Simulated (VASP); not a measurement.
# Ga3N3Cl: single point with PBE

System: Ga3N3Cl, a slab with vacuum.

```
N Ga Cl
1.0
     3.21651    0.00000    0.00000
     0.00000    3.21651    0.00000
     0.00000    0.00000   21.21981
N Ga Cl
3 3 1
Cartesian
  0.0000 1.6083 4.0000
  1.6083 0.0000 6.2744
  0.0000 1.6083 8.5515
  1.6083 1.6083 5.1372
  0.0000 0.0000 7.3653
  1.6083 1.6083 9.7198
  1.6083 2.0103 11.8041
```

```json
{
  "Program": "VASP 6.6.1",
  "Task": "single point",
  "Functional": "PBE",
  "Potentials or basis": "VASP PAW PBE potentials, release 64 (N, Ga_d, Cl)",
  "Cutoff": "520 eV",
  "k mesh": "8 × 8 × 1",
  "Occupations": "gaussian, width 0.05 eV",
  "Spin": "collinear spin",
  "Starting moments": "[0.0, 0.0, 0.0, 0.0, 0.0, 0.0, 1.0] μB"
}
```

```json
{"Largest force": "2.505 eV/Å", "Net moment": "0.02 μB per cell", "Valence electrons inside the program's atomic spheres": "N 3.46, 3.72, 3.68; Ga 11.81, 11.80, 11.68; Cl 5.12"}
```

Forces on the atoms (eV/Å):
```
N    0.000 -0.021  1.451
N    0.000 -0.012  1.454
N    0.000 -0.109  1.736
Ga   0.000  0.014 -2.505
Ga   0.000  0.051 -0.789
Ga   0.000 -0.010 -1.343
Cl   0.000  0.088 -0.004
```

Levels at points of the mesh, in eV from the Fermi level:
Spin up:
| k point | band 26 | band 27 | band 28 | band 29 | band 30 | band 31 | band 32 | band 33 | band 34 | band 35 |
| --- | --- | --- | --- | --- | --- | --- | --- | --- | --- | --- |
| (0.00, 0.00, 0.00) | -2.41 | -2.12 | -2.08 | -1.14 | -0.07 | 0.28 | 0.76 | 2.78 | 3.20 | 4.79 |
| (0.50, 0.00, 0.00) | -2.89 | -2.17 | -2.09 | -1.80 | -0.43 | 1.04 | 1.28 | 2.66 | 4.86 | 5.02 |
| (0.00, 0.50, 0.00) | -3.12 | -2.08 | -1.91 | -0.95 | -0.08 | -0.06 | 0.22 | 2.08 | 4.48 | 5.66 |
| (0.50, 0.50, 0.00) | -4.58 | -4.15 | -3.91 | -2.63 | -0.62 | -0.58 | -0.39 | 3.12 | 3.46 | 4.47 |
Spin down:
```csv
k point,band 28,band 29,band 30,band 31,band 32,band 33
"(0.00, 0.00, 0.00)",-2.08,-1.14,-0.06,0.27,0.82,2.77
"(0.50, 0.00, 0.00)",-2.09,-1.80,-0.46,1.11,1.30,2.67
"(0.00, 0.50, 0.00)",-1.91,-0.91,-0.09,-0.08,0.26,2.09
"(0.50, 0.50, 0.00)",-3.91,-2.63,-0.65,-0.52,-0.34,3.13
```

Run time: 74 min on 1 thread of Intel Xeon 8259CL, with other jobs on the host, peak memory 0.6 GiB.
